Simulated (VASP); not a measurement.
# HC12 (a cell with a defect) in VASP: further runs

The runs below take HC12 (a cell with a defect) through single point, with PBE.

All numbers are computed with VASP 6.6.1; they aren't measurements. Logs are shortened: lines on timing, memory, paths and dates and some standing lists are left out, and cuts for length are marked.

**1. The cell of the first run**

The cell holds a defect, 13 atoms: a = 4.374 Å, b = 4.374 Å, c = 4.374 Å, α = 80.41°, β = 70.53°, γ = 60.00°.

**2. Single point, PBE**

Contents of INCAR:

```
PREC = Accurate ; ENCUT = 520
EDIFF = 1E-7 ; ISMEAR = 0
SIGMA = 0.05 ; LREAL = False
LASPH = True ; NELM = 60
ALGO = Normal ; ISIF = 2
LWAVE = False ; LCHARG = False
GGA = PE ; NBANDS = 36
NELECT = 48.0
```

Contents of KPOINTS:

```
regular mesh
0
Gamma
  6 6 6
```

Contents of POSCAR:

```
HC12
1.0
   -3.5715485858     -1.7857742929     -1.7857742929
   -1.7857742929     -3.5715485858      1.7857742929
   -3.5715485858      1.7857742929      1.7857742929
C H
12 1
Direct
    0.9166666667      0.6666666667      0.2500000000
    0.5833333333      0.3333333333      0.2500000000
    0.2500000000      0.0000000000      0.2500000000
    0.0833333333      0.3333333333      0.7500000000
    0.7500000000      0.0000000000      0.7500000000
    0.4166666667      0.6666666667      0.7500000000
    0.5416666667      0.6666666667      0.3750000000
    0.2083333333      0.3333333333      0.3750000000
    0.8750000000      0.0000000000      0.3750000000
    0.7083333333      0.3333333333      0.8750000000
    0.3750000000      0.0000000000      0.8750000000
    0.0416666667      0.6666666667      0.8750000000
    0.5208333333      0.7083333333     -0.1875000000
```

Potentials or basis: VASP PAW PBE potentials, release 64 (C, H).

Run with:

```console
$ cat potpaw_PBE.64/C/POTCAR potpaw_PBE.64/H/POTCAR > POTCAR
$ mpirun -np 1 vasp_std > vasp.out
```

OUTCAR:

```text
PREC = Accurate
   ENCUT = 520
   EDIFF = 1E-7
   ISMEAR = 0
   LREAL = False
   LASPH = True
   NELM = 60
   ISIF = 2
   GGA = PE
   NELECT = 48.0

 ion  position               nearest neighbor table
   1  0.917  0.667  0.250-   9 1.55   7 1.55  12 1.55   8 1.55
   2  0.583  0.333  0.250-   8 1.55  10 1.55   9 1.55   7 1.55
   3  0.250  0.000  0.250-   8 1.55   9 1.55  11 1.55   7 1.55
   4  0.083  0.333  0.750-   8 1.55  10 1.55  11 1.55  12 1.55
   5  0.750  0.000  0.750-  10 1.55   9 1.55  11 1.55  12 1.55
   6  0.417  0.667  0.750-  13 0.71  11 1.55  12 1.55   7 1.55  10 1.55
   7  0.542  0.667  0.375-   1 1.55   6 1.55   3 1.55   2 1.55
   8  0.208  0.333  0.375-   3 1.55   2 1.55   4 1.55   1 1.55
   9  0.875  0.000  0.375-   1 1.55   3 1.55   5 1.55   2 1.55
  10  0.708  0.333  0.875-  13 1.45   5 1.55   2 1.55   4 1.55   6 1.55
  11  0.375  0.000  0.875-  13 1.14   6 1.55   3 1.55   5 1.55   4 1.55
  12  0.042  0.667  0.875-   1 1.55   6 1.55   5 1.55   4 1.55
  13  0.521  0.708  0.812-   6 0.71  11 1.14  10 1.45

 -----------------------------------------------------------------------------
|                                                                             |
|           W    W    AA    RRRRR   N    N  II  N    N   GGGG   !!!           |
|           W    W   A  A   R    R  NN   N  II  NN   N  G    G  !!!           |
|           W    W  A    A  R    R  N N  N  II  N N  N  G       !!!           |
|           W WW W  AAAAAA  RRRRR   N  N N  II  N  N N  G  GGG   !            |
|           WW  WW  A    A  R   R   N   NN  II  N   NN  G    G                |
|           W    W  A    A  R    R  N    N  II  N    N   GGGG   !!!           |
|                                                                             |
|     The distance between some ions is very small. Please check the          |
|     nearest-neighbor list in the OUTCAR file.                               |
|     I HOPE YOU KNOW WHAT YOU ARE DOING!                                     |
|                                                                             |
 -----------------------------------------------------------------------------

  LATTYP: Found a base centered monoclinic cell.
 ALAT       =     4.3742358134
 B/A-ratio  =     1.7320508076
 C/A-ratio  =     1.0000000000
 COS(beta)  =    -0.3333333333

  Lattice vectors:

 A1 = (   1.7857742929,  -1.7857742929,   3.5715485858)
 A2 = (   1.7857742929,   3.5715485858,  -1.7857742929)
 A3 = (  -3.5715485858,   1.7857742929,   1.7857742929)

Analysis of symmetry for initial positions (statically):
=====================================================================
 Subroutine PRICEL returns:
 Original cell was already a primitive cell.

 Routine SETGRP: Setting up the symmetry group for a
 base centered monoclinic supercell.

 Subroutine GETGRP returns: Found  1 space group operations
 (whereof  1 operations were pure point group operations)
 out of a pool of  4 trial point group operations.

The static configuration has the point symmetry C_1 .

Analysis of symmetry for dynamics (positions and initial velocities):
=====================================================================
 Subroutine PRICEL returns:
 Original cell was already a primitive cell.

 Routine SETGRP: Setting up the symmetry group for a
 base centered monoclinic supercell.

 Subroutine GETGRP returns: Found  1 space group operations
 (whereof  1 operations were pure point group operations)
 out of a pool of  4 trial point group operations.

The dynamic configuration has the point symmetry C_1 .

 Subroutine INISYM returns: Found  1 space group operations
 (whereof  1 operations are pure point group operations),
 and found     1 'primitive' translations

----------------------------------------------------------------------------------------

                                     Primitive cell

  volume of cell :      68.3378

  direct lattice vectors                    reciprocal lattice vectors
    -3.571548586 -1.785774293 -1.785774293    -0.139995296 -0.046665099 -0.233325493
    -1.785774293 -3.571548586  1.785774293     0.000000000 -0.186660394  0.186660394
    -3.571548586  1.785774293  1.785774293    -0.139995296  0.139995296  0.139995296

  length of vectors
     4.374235813  4.374235813  4.374235813     0.276074446  0.263977661  0.242478965

[... 46 lines left out ...]
  Length of vectors
     0.046012408  0.043996277  0.040413161

  Shift w.r.t. Gamma in fractional coordinates (k-lattice)
     0.000000000  0.000000000  0.000000000

 Subroutine IBZKPT returns following result:
 ===========================================

 Found    112 irreducible k-points:

 Following reciprocal coordinates:
            Coordinates               Weight
  0.000000  0.000000  0.000000      1.000000
  0.166667  0.000000 -0.000000      2.000000
 -0.166667 -0.166667  0.000000      2.000000
  0.333333  0.000000 -0.000000      2.000000
 -0.333333 -0.333333  0.000000      2.000000
  0.500000  0.000000 -0.000000      1.000000
[... 16 lines left out ...]
 -0.166667 -0.166667 -0.166667      2.000000
  0.333333  0.000000  0.166667      2.000000
 [... further k-points ...]
   k-points           NKPTS =    112   k-points in BZ     NKDIM =    112   number of bands    NBANDS=     36
   number of dos      NEDOS =    301   number of ions     NIONS =     13
   total plane-waves  NPLWV =  46656
   dimension x,y,z NGX =    36 NGY =   36 NGZ =   36
   dimension x,y,z NGXF=    72 NGYF=   72 NGZF=   72
   ions per type =              12   1
   NGX,Y,Z   is equivalent  to a cutoff of  13.68, 13.68, 13.68 a.u.
   NGXF,Y,Z  is equivalent  to a cutoff of  27.36, 27.36, 27.36 a.u.
 SYSTEM =  unknown system
   PREC   = accura    normal or accurate (medium, high low for compatibility)
   ISTART =      0    job   : 0-new  1-cont  2-samecut
   ICHARG =      2    charge: 1-file 2-atom 10-const
   ISPIN  =      1    spin polarized calculation?
   LNONCOLLINEAR =      F non collinear calculations
   LSORBIT =      F    spin-orbit coupling
   LASPH  =      T    aspherical Exc in radial PAW
   ENCUT  =  520.0 eV  38.22 Ry    6.18 a.u.   8.13  8.13  8.13*2*pi/ulx,y,z
   NELM   =     60;   NELMIN=  2; NELMDL= -5     # of ELM steps
   EDIFF  = 0.1E-06   stopping-criterion for ELM
   LREAL  =      F    real-space projection
   EDIFFG = 0.1E-05   stopping-criterion for IOM
   NSW    =      0    number of steps for IOM
   IBRION =     -1    ionic relax: 0-MD 1-quasi-New 2-CG
   NFREE  =      0    steps in history (QN), initial steepest desc. (CG)
   ISIF   =      2    stress and relaxation
   ISYM   =      2    0-nonsym 1-usesym 2-fastsym
   POTIM  = 0.5000    time-step for ionic-motion
   TEBEG  =    0.0;   TEEND  =   0.0 temperature during run
   PSTRESS=    0.0 pullay stress
   NELECT =      48.0000    total number of electrons
   NUPDOWN=      -1.0000    fix difference up-down
   EMIN   =  10.00;   EMAX   =-10.00  energy-range for DOS
   EFERMI =   0.00;   METHOD = LEGACY
   ISMEAR =     0;   SIGMA  =   0.05  broadening in eV -4-tet -1-fermi 0-gaus
   EFERMI_NEDOS =   21; number of points for ismear=-14 and -15
   IALGO  =     38    algorithm
   IMIX   =      4    mixing-type and parameters
     AMIX     =   0.40;   BMIX     =  1.00
     AMIX_MAG =   1.60;   BMIX_MAG =  1.00
  volume/ion in A,a.u.               =       5.26        35.47
  Fermi-wavevector in a.u.,A,eV,Ry     =   1.455241  2.750007 28.813417  2.117726
  Thomas-Fermi vector in A             =   2.572298
   LORBIT       =      0    0 simple, 1 ext, 2 COOP (PROOUT), +10 PAW based schemes
   GGA     = PE    functional components
   LHFCALC =     F    Hartree Fock is set to
   AEXX    =    0.0000 exact exchange contribution
   IVDW    =     0    specifies the selected vdW correction
   LEPSILON=     F    determine dielectric tensor
   LRPA    =     F    only Hartree local field effects (RPA)
 non-spin polarized calculation
 Gauss-broadening in eV      SIGMA  =   0.05
  energy-cutoff  :      520.00
  volume of cell :       68.34
 maximum number of plane-waves:      1862
 NGX is ok and might be reduce to    36

 number of electron      48.0000002 magnetization

 Free energy of the ion-electron system (eV)
  ---------------------------------------------------
  ext. energy  EPLUGINS =         0.00000000
  ---------------------------------------------------
  free energy    TOTEN  =      -111.91958115 eV

  energy without entropy =     -111.91958115  energy(sigma->0) =     -111.91958115

 E-fermi :  10.0649     XC(G=0): -13.1970

 val. band max:        9.7981112451   @ k =   0.0000   0.0000   0.0000
 cond. band min:      13.0255835601   @ k =   0.0000   0.5000   0.0000
 fundamental gap:      3.2274723150
 Fermi energy:        10.0649386739

 k-point     1 :       0.0000    0.0000    0.0000
  band No.  band energies     occupation
      1     -13.2154      2.00000
      2      -8.7262      2.00000
      3      -5.2818      2.00000
      4      -4.6290      2.00000
      5      -4.0910      2.00000
      6      -3.9425      2.00000
[... 925 lines left out ...]
     35      18.8760      0.00000
     36      19.7235      0.00000

 [... further k-points ...]

------------------------ aborting loop because EDIFF is reached ----------------------------------------

  FORCE on cell =-STRESS in cart. coord.  units (eV):
  Direction    XX          YY          ZZ          XY          YZ          ZX
  --------------------------------------------------------------------------------------
  -------------------------------------------------------------------------------------
  Total       18.1791264     -4.8009819     -7.3464824     10.2804293     -3.5970858     -0.8627251
  in kB      426.2090280   -112.5588647   -172.2380406    241.0243323    -84.3335593    -20.2265619
  external PRESSURE =      47.1373743 kB  Pullay stress =       0.0000000 kB

 VOLUME and BASIS-vectors are now :
 -----------------------------------------------------------------------------
  energy-cutoff  :      520.00
  volume of cell :       68.34
      direct lattice vectors                 reciprocal lattice vectors
    -3.571548586 -1.785774293 -1.785774293    -0.139995296 -0.046665099 -0.233325493
    -1.785774293 -3.571548586  1.785774293     0.000000000 -0.186660394  0.186660394
    -3.571548586  1.785774293  1.785774293    -0.139995296  0.139995296  0.139995296

 POSITION                                       TOTAL-FORCE (eV/Angst)
 -----------------------------------------------------------------------------------
     -5.35732     -3.57155     -0.00000        -0.248453      0.128587      0.112842
     -3.57155     -1.78577     -0.00000        -0.137918      0.233178      0.475806
     -1.78577      0.00000      0.00000        -0.088768      0.650702      0.185360
     -3.57155      0.00000      1.78577         0.725094     -0.237371     -0.776059
     -5.35732      0.00000      0.00000         0.278385     -0.709447     -0.461679
     -5.35732     -1.78577      1.78577        46.704417     15.186990     -1.421324
     -4.46444     -2.67866      0.89289         0.151515     -0.498288     -0.394014
     -2.67866     -0.89289      0.89289         0.275777     -0.365783     -0.287263
     -4.46444     -0.89289     -0.89289         0.317676     -0.228477     -0.227167
     -6.25021     -0.89289      0.89289        -1.000148      2.391588     -1.446105
     -4.46444      0.89289      0.89289        -2.494144     -3.899157      5.300780
     -4.46444     -0.89289      2.67866        -0.922533      0.484652      0.686355
     -6.02699     -2.00900      1.78577       -43.560898    -13.137174     -1.747531
 -----------------------------------------------------------------------------------
    total drift:                                0.000037      0.000068      0.000062

  FREE ENERGIE OF THE ION-ELECTRON SYSTEM (eV)
  ---------------------------------------------------
  free  energy   TOTEN  =      -111.9195811488 eV

  energy  without entropy=     -111.9195811488  energy(sigma->0) =     -111.91958115
```

Run time: 7.7 min. Hardware: 1 thread of Intel Xeon 8259CL, shared host; peak memory 0.32 GiB.

What came out:

| Item | Value |
| --- | --- |
| Free energy | -111.9196 eV |
| Largest force | 49.132 eV/Å |

Forces in eV/Å, atoms in the order of the input:
```
C    -0.248   0.129   0.113
C    -0.138   0.233   0.476
C    -0.089   0.651   0.185
C     0.725  -0.237  -0.776
C     0.278  -0.709  -0.462
C    46.704  15.187  -1.421
C     0.152  -0.498  -0.394
C     0.276  -0.366  -0.287
C     0.318  -0.228  -0.227
C    -1.000   2.392  -1.446
C    -2.494  -3.899   5.301
C    -0.923   0.485   0.686
H   -43.561 -13.137  -1.748
```

Caveat: the cell carries a net charge on a neutralising background, which shifts energy and pressure; the cell is charged against a uniform background, so pressure and absolute levels hang on convention; atoms lie so close that the PAW spheres overlap strongly, which falsifies energies and pressures.

**3. Single point, PBE**

Contents of INCAR:

```
SYSTEM = HC12
PREC     = Accurate       ! precision mode
ENCUT    = 520            ! plane-wave cutoff, eV
EDIFF    = 1E-6           ! SCF threshold, eV
ISMEAR   = 0              ! smearing method
SIGMA    = 0.05           ! smearing width, eV
LREAL    = .FALSE.        ! projectors in reciprocal space
LASPH    = .TRUE.         ! aspherical terms in the spheres
NELM     = 100            ! most SCF steps
ALGO     = Normal         ! electronic algorithm
ISIF     = 2              ! what is computed and relaxed
LWAVE    = .FALSE.        ! write WAVECAR
LCHARG   = .FALSE.        ! write CHGCAR
GGA      = PE             ! functional
NBANDS   = 36             ! bands
NELECT   = 48.0
```

Contents of KPOINTS:

```
Automatic mesh
0
G
  6 6 6
  0 0 0
```

Edit POSCAR of step 2 so:

```diff
@@ -20,2 +20,2 @@
     0.0416666667      0.6666666667      0.8750000000
-    0.5208333333      0.7083333333     -0.1875000000
+    0.7291666667      0.5416666667      0.1875000000
```

Potentials or basis: VASP PAW PBE potentials, release 64 (C, H).

Run with:

```console
$ cat potpaw_PBE.64/C/POTCAR potpaw_PBE.64/H/POTCAR > POTCAR
$ mpirun -np 1 vasp_std > vasp.out
```

Run time: 6.6 min. Hardware: 1 thread of Intel Xeon Platinum 8488C (Sapphire Rapids), shared host; peak memory 0.32 GiB.

The run converged. Its results:

```
Free energy   : -117.7214 eV
Largest force : 12.113 eV/Å
```

Forces on the atoms (eV/Å):
```
C   -2.896 -2.370 -1.237
C    2.349  2.776 -1.187
C    0.420 -0.273 -0.364
C   -0.066  0.018 -0.241
C   -0.087  0.186  0.220
C   -0.729  0.682 -0.061
C   -2.036  2.079 11.758
C   -0.258  0.266  0.607
C   -0.354  0.261  0.590
C    0.775 -0.220 -0.612
C    0.246 -0.355 -0.241
C    0.456 -0.910 -0.644
H    2.180 -2.139 -8.588
```

Levels at points of the mesh, in eV from the Fermi level:
```csv
k point,band 20,band 21,band 22,band 23,band 24,band 25,band 26,band 27,band 28,band 29
"(0.00, 0.00, 0.00)",-3.39,-3.21,-0.51,-0.39,-0.28,3.75,5.02,5.12,5.50,6.28
"(0.50, 0.00, 0.00)",-4.76,-4.46,-4.40,-2.72,-2.27,4.52,5.53,6.11,6.51,7.80
"(0.50, 0.50, 0.00)",-4.82,-4.70,-4.33,-2.39,-2.19,3.34,5.98,6.20,6.40,7.82
"(0.00, 0.50, 0.00)",-5.02,-3.35,-3.07,-2.09,-1.53,3.71,4.27,5.54,7.41,7.61
"(0.00, 0.00, 0.50)",-5.26,-2.76,-2.57,-1.69,-1.68,4.89,6.43,6.64,6.92,6.98
"(0.50, 0.00, 0.50)",-4.07,-3.90,-3.61,-3.08,-3.03,3.65,4.26,4.90,5.74,6.48
"(0.50, 0.50, 0.50)",-3.93,-3.77,-3.61,-3.10,-3.08,3.01,4.44,5.21,5.73,7.00
"(0.00, 0.50, 0.50)",-4.78,-4.64,-4.36,-4.09,-4.03,4.49,5.26,5.87,5.99,6.15
```

Caveat: the cell carries a net charge on a neutralising background, which shifts energy and pressure; the cell is charged against a uniform background, so pressure and absolute levels hang on convention.

**4. Single point, PBE**

Edit INCAR of step 3 so:

```diff
@@ -8,3 +8,3 @@
 LASPH    = .TRUE.         ! aspherical terms in the spheres
-NELM     = 100            ! most SCF steps
+NELM     = 80             ! most SCF steps
 ALGO     = Normal         ! electronic algorithm
```

Contents of KPOINTS:

```
regular mesh
0
G
  6 6 6
  0 0 0
```

Edit POSCAR of step 3 so:

```diff
@@ -20,2 +20,2 @@
     0.0416666667      0.6666666667      0.8750000000
-    0.7291666667      0.5416666667      0.1875000000
+    0.5625000000      0.6250000000     -0.0625000000
```

Run with:

```console
$ cat potpaw_PBE.64/C/POTCAR potpaw_PBE.64/H/POTCAR > POTCAR
$ mpirun -np 1 vasp_std > vasp.out
```

It took 6.1 min on 1 thread of Intel Xeon Platinum 8488C (Sapphire Rapids), shared host; peak memory 0.32 GiB.

It converged, with:

- Free energy: -118.4190 eV
- Largest force: 5.231 eV/Å

Forces in eV/Å, atoms in the order of the input:
```
C   -0.240  0.119  0.134
C   -0.882  1.382  0.528
C   -0.453  0.291  0.814
C    0.110 -0.408 -0.823
C    0.693 -0.434 -0.235
C    4.993 -1.376  0.735
C   -0.651 -0.246 -0.396
C    0.312 -0.140 -0.144
C    0.147 -0.246 -0.173
C   -0.957  2.972 -3.877
C   -0.676 -1.585  1.624
C   -0.759  0.287  0.270
H   -1.637 -0.616  1.541
```

Levels at points of the mesh, in eV from the Fermi level:
```csv
k point,band 22,band 23,band 24,band 25,band 26,band 27
"(0.00, 0.00, 0.00)",-0.46,-0.38,-0.30,3.81,5.01,5.14
"(0.50, 0.00, 0.00)",-4.36,-2.60,-2.19,4.31,5.36,6.12
"(0.50, 0.50, 0.00)",-4.40,-2.70,-2.15,4.77,5.63,6.01
"(0.00, 0.50, 0.00)",-3.15,-1.73,-1.62,2.90,4.41,6.83
"(0.00, 0.00, 0.50)",-2.51,-1.73,-1.71,4.13,6.39,6.58
"(0.50, 0.00, 0.50)",-3.71,-3.16,-3.07,3.16,4.26,5.07
"(0.50, 0.50, 0.50)",-3.71,-3.16,-3.07,3.20,4.28,5.19
"(0.00, 0.50, 0.50)",-4.39,-4.06,-4.03,3.14,5.43,5.86
```

Caveat: the cell carries a net charge on a neutralising background, which shifts energy and pressure; the cell is charged against a uniform background, so pressure and absolute levels hang on convention.
